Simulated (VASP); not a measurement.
Set up this calculation in VASP 6.6.1, as the native input.

* Task: single point
* Functional: PBE
* Potentials or basis: VASP PAW PBE potentials, release 64 (Si)
* Cutoff: 500 eV
* k mesh: 8 × 6 × 8
* Occupations: gaussian, width 0.02 eV
* Spin: no spin polarisation
* Dipole correction: no
* Further INCAR settings: ALGO = Normal; EDIFF = 1e-06; NBANDS = 16

The structure of Si lies in POSCAR:

```
Si
1.0
    3.8679403147      0.0000000000      0.0000000000
    0.0000000000      5.4700936516      0.0000000000
    0.0000000000      0.0000000000      3.8679403147
Si
4
Direct
    0.0000000000      0.0000000000      0.0000000000
    0.5000000000      0.5000000000      0.5000000000
    0.0000000000      0.2500000000      0.5000000000
    0.5000000000      0.7500000000      0.0000000000
```

One way to write it, as run:

INCAR

```
SYSTEM = Si
ALGO = Normal
EDIFF = 1E-6
ENCUT = 500
GGA = PE
GGA_COMPAT = .False.
ISIF = 2
ISMEAR = 0
LASPH = .True.
LCHARG = .False.
LREAL = .False.
LWAVE = .False.
NBANDS = 16
NELM = 120
PREC = Accurate
SIGMA = 0.02
```

KPOINTS

```
k-points
0
Gamma
  8 6 8
  0 0 0
```

Potentials or basis: VASP PAW PBE potentials, release 64 (Si).

Run with:

```sh
$ cat potpaw_PBE.64/Si/POTCAR > POTCAR
$ mpirun -np 1 vasp_std > vasp.out
```

Results of the run:

```
Pressure               : -0.1 GPa
Band gap on the k mesh : 0.61 eV
```

Wall time 58 s on 1 thread of Intel(R) Xeon(R) Processor (Emerald Rapids) (shared host), peak memory 0.2 GiB.
